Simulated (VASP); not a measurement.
## AgP3: single point with PBE

Crystal: AgP3.

```
Ag P
1.0
     4.11400    0.00000    0.00000
     0.00000    4.11400    0.00000
     0.00000    0.00000    4.11400
Ag P
1 3
Direct
  0.00000 0.00000 0.00000
  0.00000 0.50000 0.50000
  0.50000 0.00000 0.50000
  0.50000 0.50000 0.00000
```

```json
{
 "Program": "VASP 6.6.1",
 "Task": "single point",
 "Functional": "PBE",
 "Potentials or basis": "VASP PAW PBE potentials, release 64 (Ag, P)",
 "Cutoff": "500 eV",
 "k mesh": "4 × 4 × 4",
 "Occupations": "gaussian, width 0.1 eV",
 "Spin": "no spin polarisation",
 "Dipole correction": "no",
 "Further INCAR settings": "ALGO = Normal; EDIFF = 1e-06; NBANDS = 21"
}
```

The pressure is -4.9 GPa. The band gap on the k mesh is zero (bands 13 and 14 overlap by 1.33 eV).

Levels at points of the mesh, in eV from the Fermi level:
```
           k point  band 11  band 12  band 13  band 14  band 15  band 16
(0.00, 0.00, 0.00)    -4.13    -0.23     0.38     0.38     0.38     2.85
(0.50, 0.00, 0.00)    -2.11    -2.11    -2.09    -0.95     0.08     2.59
(0.50, 0.50, 0.00)    -1.81    -1.35    -1.35    -0.18    -0.18     3.37
(0.50, 0.50, 0.50)    -3.97    -3.97    -1.35     3.63     3.63     3.63
```

Wall time 18 s on 1 thread of Intel(R) Xeon(R) Processor (Emerald Rapids) (shared host), peak memory 0.16 GiB.

Caveat: the k points lie up to 0.38 Å⁻¹ apart, too coarse for converged energies and pressures of a metal.
